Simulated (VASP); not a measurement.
Write the native input for VASP 6.6.1 that does the following.

* Task: electric field gradients
* Functional: PBE
* Potentials or basis: VASP PAW PBE potentials, release 64 (Br)
* Cutoff: 400 eV
* k mesh: 20 × 20 × 20
* Occupations: fermi-dirac, width 0.05 eV
* Spin: no spin polarisation
* Dipole correction: no
* Further INCAR settings: ALGO = Normal; EDIFF = 1e-08; NBANDS = 10

The structure of Br lies in POSCAR:

```
Br
1.0
   -1.8704300973      1.8704300973      1.8704300973
    1.8704300973     -1.8704300973      1.8704300973
    1.8704300973      1.8704300973     -1.8704300973
Br
1
Direct
    0.0000000000      0.0000000000      0.0000000000
```

These files were run (other wordings do the same):

INCAR

```
SYSTEM = Br
PREC = Accurate
ENCUT = 400
EDIFF = 1E-8
ISMEAR = -1
SIGMA = 0.05
LREAL = .FALSE.
LASPH = .TRUE.
NELM = 120
ALGO = Normal
ISIF = 2
LWAVE = .FALSE.
LCHARG = .FALSE.
GGA = PE
LEFG = .TRUE.
NBANDS = 10
GGA_COMPAT = .FALSE.
```

KPOINTS

```
regular mesh
0
G
  20 20 20
  0 0 0
```

Potentials or basis: VASP PAW PBE potentials, release 64 (Br).

The run is started by

```bash
$ cat potpaw_PBE.64/Br/POTCAR > POTCAR
$ mpirun -np 1 vasp_std > vasp.out
```

It gave:

```yaml
Pressure: 0.6 GPa
Band_gap_on_the_k_mesh: zero (an odd number of electrons rules out a gap without spin polarisation)
Largest_electric_field_gradient_by_atom: under 0.05 V/Å² on every atom
```

Caveat: an odd number of electrons without spin polarisation forces a metal; a magnetic or distorted state may lie lower.

It took 21 s on 1 thread of Intel Xeon 8481C, on a shared host, peak memory 0.17 GiB.
